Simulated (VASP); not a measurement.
# Ta (P6_322) in VASP: further runs

Aim: see how the results for Ta move with the level of theory and the settings. Levels: LDA, PBEsol. Tasks: single point.

Everything below comes from runs of VASP 6.6.1. Logs are shortened: lines on timing, memory, paths and dates and some standing lists are left out, and cuts for length are marked.

## (1) The cell of the first run

It takes space group P6_322 (No. 182, hexagonal). Conventional cell: a = 4.573 Å, b = 4.573 Å, c = 8.034 Å, α = 90.00°, β = 90.00°, γ = 120.00°. Within 3.3 Å of Ta (site symmetry 2) lie 8 Ta at 2.54 to 2.68 Å. Within 3.3 Å of Ta (site symmetry 32) lie 6 Ta at 2.54 Å.

## (2) Single point, LDA

INCAR

```
PREC     = Accurate       # precision mode
ENCUT    = 500            # plane-wave cutoff, eV
EDIFF    = 1E-6           # SCF threshold, eV
ISMEAR   = 0              # smearing method
SIGMA    = 0.15           # smearing width, eV
LREAL    = False          # projectors in reciprocal space
LASPH    = True           # aspherical terms in the spheres
NELM     = 120            # most SCF steps
ALGO     = Normal         # electronic algorithm
ISIF     = 2              # what is computed and relaxed
LWAVE    = False          # write WAVECAR
LCHARG   = True           # write CHGCAR
LELF     = True           # ELF
LVHAR    = True         
NBANDS   = 54             # bands
GGA_COMPAT= False
```

KPOINTS

```
Automatic mesh
0
Gamma
  12 12 6
```

POSCAR

```
Ta
1.0
    4.5728176551      0.0000000000      0.0000000000
   -2.2864088276      3.9601762562      0.0000000000
    0.0000000000      0.0000000000      8.0336351708
Ta
8
Direct
    0.0000000000      0.3231711746      0.0000000000
    0.3231711746      0.0000000000      0.0000000000
    0.6768288254      0.6768288254      0.0000000000
    1.0000000000      0.6768288254      0.5000000000
    0.6768288254      0.0000000000      0.5000000000
    0.3231711746      0.3231711746      0.5000000000
    0.6666666667      0.3333333333      0.7500000000
    0.3333333333      0.6666666667      0.2500000000
```

Potentials or basis: VASP PAW LDA potentials, release 64 (Ta_pv).

The run is started by

```console
> cat potpaw_LDA.64/Ta_pv/POTCAR > POTCAR
> mpirun -np 1 vasp_std > vasp.out
```

OUTCAR:

```text
PREC = Accurate
   ENCUT = 500
   EDIFF = 1E-6
   ISMEAR = 0
   LREAL = False
   LASPH = True
   NELM = 120
   ISIF = 2

 ion  position               nearest neighbor table
   1  0.000  0.323  0.000-   7 2.54   8 2.54   3 2.56   2 2.56   3 2.68   2 2.68   2 2.68   3 2.68

   2  0.323  0.000  0.000-   8 2.54   7 2.54   3 2.56   1 2.56   1 2.68   3 2.68   1 2.68   3 2.68

   3  0.677  0.677  0.000-   8 2.54   7 2.54   2 2.56   1 2.56   1 2.68   2 2.68   2 2.68   1 2.68

   4  0.000  0.677  0.500-   8 2.54   7 2.54   6 2.56   5 2.56   6 2.68   5 2.68   5 2.68   6 2.68

   5  0.677  0.000  0.500-   7 2.54   8 2.54   6 2.56   4 2.56   4 2.68   6 2.68   4 2.68   6 2.68

   6  0.323  0.323  0.500-   7 2.54   8 2.54   5 2.56   4 2.56   4 2.68   5 2.68   5 2.68   4 2.68

   7  0.667  0.333  0.750-   1 2.54   5 2.54   2 2.54   4 2.54   6 2.54   3 2.54
   8  0.333  0.667  0.250-   4 2.54   2 2.54   5 2.54   1 2.54   3 2.54   6 2.54

  LATTYP: Found a hexagonal cell.
 ALAT       =     4.5728176551
 C/A-ratio  =     1.7568238615

  Lattice vectors:

 A1 = (   4.5728176551,   0.0000000000,   0.0000000000)
 A2 = (  -2.2864088276,   3.9601762562,   0.0000000000)
 A3 = (   0.0000000000,   0.0000000000,   8.0336351708)

Analysis of symmetry for initial positions (statically):
=====================================================================
 Subroutine PRICEL returns:
 Original cell was already a primitive cell.

 Routine SETGRP: Setting up the symmetry group for a
 hexagonal supercell.

 Subroutine GETGRP returns: Found 12 space group operations
 (whereof  6 operations were pure point group operations)
 out of a pool of 24 trial point group operations.

The static configuration has the point symmetry D_3 .
 The point group associated with its full space group is D_6 .

Analysis of symmetry for dynamics (positions and initial velocities):
=====================================================================
 Subroutine PRICEL returns:
 Original cell was already a primitive cell.

 Routine SETGRP: Setting up the symmetry group for a
 hexagonal supercell.

 Subroutine GETGRP returns: Found 12 space group operations
 (whereof  6 operations were pure point group operations)
 out of a pool of 24 trial point group operations.

The dynamic configuration has the point symmetry D_3 .
 The point group associated with its full space group is D_6 .

 Subroutine INISYM returns: Found 12 space group operations
 (whereof  6 operations are pure point group operations),
 and found     1 'primitive' translations

----------------------------------------------------------------------------------------

                                     Primitive cell

  volume of cell :     145.4824

  direct lattice vectors                    reciprocal lattice vectors
     4.572817655  0.000000000  0.000000000     0.218683550  0.126257007  0.000000000
    -2.286408828  3.960176256  0.000000000     0.000000000  0.252514013  0.000000000
     0.000000000  0.000000000  8.033635171     0.000000000  0.000000000  0.124476651

  length of vectors
     4.572817655  4.572817655  8.033635171     0.252514013  0.252514013  0.124476651

  position of ions in fractional coordinates (direct lattice)
     0.000000000  0.323171175  0.000000000
     0.323171175  0.000000000  0.000000000
     0.676828825  0.676828825  0.000000000
     0.000000000  0.676828825  0.500000000
     0.676828825  0.000000000  0.500000000
     0.323171175  0.323171175  0.500000000
     0.666666667  0.333333333  0.750000000
     0.333333333  0.666666667  0.250000000

  ion indices of the primitive-cell ions
   primitive index   ion index
                 1           1
                 2           2
                 3           3
                 4           4
                 5           5
                 6           6
                 7           7
                 8           8

----------------------------------------------------------------------------------------

 KPOINTS: Automatic mesh

Automatic generation of k-mesh.
 Grid dimensions read from file:
 generate k-points for:   12   12    6

 Generating k-lattice:

  Cartesian coordinates                     Fractional coordinates (reciprocal lattice)
     0.018223629  0.010521417  0.000000000     0.083333333  0.000000000  0.000000000
     0.000000000  0.021042834  0.000000000     0.000000000  0.083333333  0.000000000
     0.000000000  0.000000000  0.020746108     0.000000000  0.000000000  0.166666667

  Length of vectors
     0.021042834  0.021042834  0.020746108

  Shift w.r.t. Gamma in fractional coordinates (k-lattice)
     0.000000000  0.000000000  0.000000000

 Subroutine IBZKPT returns following result:
 ===========================================

 Found     76 irreducible k-points:

 Following reciprocal coordinates:
            Coordinates               Weight
  0.000000  0.000000  0.000000      1.000000
  0.083333  0.000000  0.000000      6.000000
  0.166667 -0.000000  0.000000      6.000000
  0.250000 -0.000000  0.000000      6.000000
  0.333333 -0.000000  0.000000      6.000000
  0.416667 -0.000000  0.000000      6.000000
[... 16 lines left out ...]
  0.250000 -0.000000  0.166667     12.000000
  0.333333 -0.000000  0.166667     12.000000
 [... further k-points ...]
   k-points           NKPTS =     76   k-points in BZ     NKDIM =     76   number of bands    NBANDS=     54
   number of dos      NEDOS =    301   number of ions     NIONS =      8
   total plane-waves  NPLWV =  77760
   dimension x,y,z NGX =    36 NGY =   36 NGZ =   60
   dimension x,y,z NGXF=    72 NGYF=   72 NGZF=  120
   ions per type =               8
   NGX,Y,Z   is equivalent  to a cutoff of  13.09, 13.09, 12.42 a.u.
   NGXF,Y,Z  is equivalent  to a cutoff of  26.18, 26.18, 24.83 a.u.
 SYSTEM =  unknown system
   PREC   = accura    normal or accurate (medium, high low for compatibility)
   ISTART =      0    job   : 0-new  1-cont  2-samecut
   ICHARG =      2    charge: 1-file 2-atom 10-const
   ISPIN  =      1    spin polarized calculation?
   LNONCOLLINEAR =      F non collinear calculations
   LSORBIT =      F    spin-orbit coupling
   LASPH  =      T    aspherical Exc in radial PAW
   ENCUT  =  500.0 eV  36.75 Ry    6.06 a.u.   8.34  8.34 14.65*2*pi/ulx,y,z
   NELM   =    120;   NELMIN=  2; NELMDL= -5     # of ELM steps
   EDIFF  = 0.1E-05   stopping-criterion for ELM
   LREAL  =      F    real-space projection
[... 7 lines left out ...]
   TEBEG  =    0.0;   TEEND  =   0.0 temperature during run
   PSTRESS=    0.0 pullay stress
   NELECT =      88.0000    total number of electrons
   NUPDOWN=      -1.0000    fix difference up-down
   EMIN   =  10.00;   EMAX   =-10.00  energy-range for DOS
   EFERMI =   0.00;   METHOD = LEGACY
   ISMEAR =     0;   SIGMA  =   0.15  broadening in eV -4-tet -1-fermi 0-gaus
   EFERMI_NEDOS =   21; number of points for ismear=-14 and -15
   IALGO  =     38    algorithm
   IMIX   =      4    mixing-type and parameters
     AMIX     =   0.40;   BMIX     =  1.00
     AMIX_MAG =   1.60;   BMIX_MAG =  1.00
  volume/ion in A,a.u.               =      18.19       122.72
  Fermi-wavevector in a.u.,A,eV,Ry     =   1.384519  2.616361 26.080907  1.916893
  Thomas-Fermi vector in A             =   2.509015
   LORBIT       =      0    0 simple, 1 ext, 2 COOP (PROOUT), +10 PAW based schemes
   GGA     = CA    functional components
   LHFCALC =     F    Hartree Fock is set to
   AEXX    =    0.0000 exact exchange contribution
   IVDW    =     0    specifies the selected vdW correction
   LEPSILON=     F    determine dielectric tensor
   LRPA    =     F    only Hartree local field effects (RPA)
 non-spin polarized calculation
 Gauss-broadening in eV      SIGMA  =   0.15
  energy-cutoff  :      500.00
  volume of cell :      145.48
 maximum number of plane-waves:      3734
 NGX is ok and might be reduce to    36

 number of electron      87.9999998 magnetization

 Free energy of the ion-electron system (eV)
  ---------------------------------------------------
  ext. energy  EPLUGINS =         0.00000000
  ---------------------------------------------------
  free energy    TOTEN  =       -88.36274238 eV

  energy without entropy =      -88.26995336  energy(sigma->0) =      -88.31634787

 E-fermi :   5.4645     XC(G=0): -12.4140

 val. band max:        5.4560596981   @ k =   0.2500   0.2500   0.5000
 cond. band min:       5.4679250211   @ k =   0.1667   0.1667   0.0000
 fundamental gap:      0.0118653230
 Fermi energy:         5.4644972024

 k-point     1 :       0.0000    0.0000    0.0000
  band No.  band energies     occupation
      1     -29.8452      2.00000
      2     -29.3231      2.00000
      3     -29.0338      2.00000
      4     -29.0109      2.00000
      5     -29.0109      2.00000
      6     -28.9435      2.00000
[... 46 lines left out ...]
     53       6.2746      0.00000
     54       8.9041      0.00000

 k-point     2 :       0.0833    0.0000    0.0000
  band No.  band energies     occupation
      1     -29.8526      2.00000
      2     -29.3946      2.00000
      3     -29.1430      2.00000
      4     -29.0467      2.00000
      5     -28.9520      2.00000
      6     -28.8985      2.00000
[... 46 lines left out ...]
     53       6.4988      0.00000
     54       8.5937      0.00000

 k-point     3 :       0.1667   -0.0000    0.0000
  band No.  band energies     occupation
      1     -29.8694      2.00000
      2     -29.4940      2.00000
      3     -29.2646      2.00000
      4     -29.0964      2.00000
      5     -28.9378      2.00000
      6     -28.7927      2.00000
[... 46 lines left out ...]
     53       7.2538      0.00000
     54       7.9416      0.00000
[... 1084 lines left out ...]
 k-point    23 :       0.2500   -0.0000    0.1667
  band No.  band energies     occupation
      1     -29.8653      2.00000
      2     -29.5572      2.00000
      3     -29.3649      2.00000
      4     -29.1170      2.00000
      5     -28.9457      2.00000
      6     -28.8431      2.00000
[... 46 lines left out ...]
     53       7.3305      0.00000
     54       7.6129      0.00000

 k-point    24 :       0.3333   -0.0000    0.1667
  band No.  band energies     occupation
      1     -29.8979      2.00000
      2     -29.5574      2.00000
      3     -29.4108      2.00000
      4     -29.0439      2.00000
      5     -28.9452      2.00000
      6     -28.8398      2.00000
[... 46 lines left out ...]
     53       7.7630      0.00000
     54       8.1066      0.00000

 [... further k-points ...]

------------------------ aborting loop because EDIFF is reached ----------------------------------------

  FORCE on cell =-STRESS in cart. coord.  units (eV):
  Direction    XX          YY          ZZ          XY          YZ          ZX
  --------------------------------------------------------------------------------------
  -------------------------------------------------------------------------------------
  Total       38.3776466     38.3776466     26.7198334     -0.0000000      0.0000000      0.0000000
  in kB      422.6476096    422.6476096    294.2617568     -0.0000000      0.0000000      0.0000000
  external PRESSURE =     379.8523254 kB  Pullay stress =       0.0000000 kB

 VOLUME and BASIS-vectors are now :
 -----------------------------------------------------------------------------
  energy-cutoff  :      500.00
  volume of cell :      145.48
      direct lattice vectors                 reciprocal lattice vectors
     4.572817655  0.000000000  0.000000000     0.218683550  0.126257007  0.000000000
    -2.286408828  3.960176256  0.000000000     0.000000000  0.252514013  0.000000000
     0.000000000  0.000000000  8.033635171     0.000000000  0.000000000  0.124476651

 POSITION                                       TOTAL-FORCE (eV/Angst)
 -----------------------------------------------------------------------------------
     -0.73890      1.27981      0.00000         0.105228     -0.182260     -0.000000
      1.47780      0.00000      0.00000        -0.210455     -0.000000     -0.000000
      1.54751      2.68036      0.00000         0.105228      0.182260     -0.000000
     -1.54751      2.68036      4.01682        -0.105228      0.182260     -0.000000
      3.09501      0.00000      4.01682         0.210455      0.000000     -0.000000
      0.73890      1.27981      4.01682        -0.105228     -0.182260      0.000000
      2.28641      1.32006      6.02523         0.000000     -0.000000     -0.000000
     -0.00000      2.64012      2.00841         0.000000     -0.000000     -0.000000
 -----------------------------------------------------------------------------------
    total drift:                               -0.000000      0.000000      0.000000

  FREE ENERGIE OF THE ION-ELECTRON SYSTEM (eV)
  ---------------------------------------------------
  free  energy   TOTEN  =       -88.3627423786 eV

  energy  without entropy=      -88.2699533561  energy(sigma->0) =      -88.31634787
```

Run time: 9.6 min. Hardware: 1 thread of Oxide Virtual Turin-like, shared host; peak memory 0.44 GiB.

Results:

- Free energy: -88.3627 eV
- Pressure: 38.0 GPa
- Largest force: 0.210 eV/Å
- Band gap on the k mesh: zero (bands 44 and 45 overlap by 0.90 eV)

Forces in eV/Å, atoms in the order of the input:
```
Ta   0.105 -0.182  0.000
Ta  -0.210  0.000  0.000
Ta   0.105  0.182  0.000
Ta  -0.105  0.182  0.000
Ta   0.210  0.000  0.000
Ta  -0.105 -0.182  0.000
Ta   0.000  0.000  0.000
Ta   0.000  0.000  0.000
```

Stress tensor (GPa, compression positive):
```
42.26  0.00  0.00
 0.00 42.26  0.00
 0.00  0.00 29.43
```

Caveat: the stress differs along the axes, from 29 to 42 GPa; spin-orbit coupling is left out, which moves the levels of the heavy elements.

(Continued in part 2 of 2.)
